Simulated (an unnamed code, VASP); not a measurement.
Two plane-wave programs on HfB2

```xyz
3
Lattice="3.1359 0.0000 0.0000 -1.5680 2.7158 0.0000 0.0000 0.0000 3.4811" Properties=species:S:1:pos:R:3 pbc="T T T"
Hf    0.0000    0.0000    0.0000
B     0.0000    1.8105    1.7406
B     1.5680    0.9053    1.7406
```

Alike in both runs: functional r2SCAN; k mesh 15 × 15 × 12; occupations gaussian, width 0.1 eV; no spin polarisation.

The unnamed code relaxed the structure, and its values are those at the end. VASP's run is a single point on that final structure, the one shown.

```csv
,VASP,unnamed code
version,VASP 6.6.1,unnamed code
potentials or method,"VASP PAW PBE potentials, release 64 (Hf_pv, B)","scalar-relativistic, plane waves, PAW"
plane-wave cutoff (eV),550,500
valence electrons in the cell,16,32
```

The unnamed code gave:

| Item | Value |
| --- | --- |
| gap on the k mesh at the Fermi level (eV) | none |
| pressure (GPa) | 0.0 |

**Question.** What did VASP give for the same quantities?

**Answer.** gap on the k mesh at the Fermi level (eV): none; pressure (GPa): -0.7.

VASP's potentials were made for PBE, not for r2SCAN. A gap of «none» marks a metal or a gap that the smearing closes. VASP's potentials hold 16 valence electrons a cell and the unnamed code's 32, so a difference there can come from the potentials and not from the codes.

Neither program's run includes spin-orbit coupling.

How long it took:

- unnamed code: 36 s of wall time on 2 threads of an Intel Xeon Platinum 8488C (Sapphire Rapids), started by `dft run input.yaml --threads 2 --pin off --max-ram 5120MiB --backend cpu --events-out ev --progress --plain --runs-dir out`.

Each time is that of a single run on a shared host, so it is rough. The unnamed code's time covers its whole relaxation, of 5 steps. The unnamed code was a development build. These times show the scale of the cost.
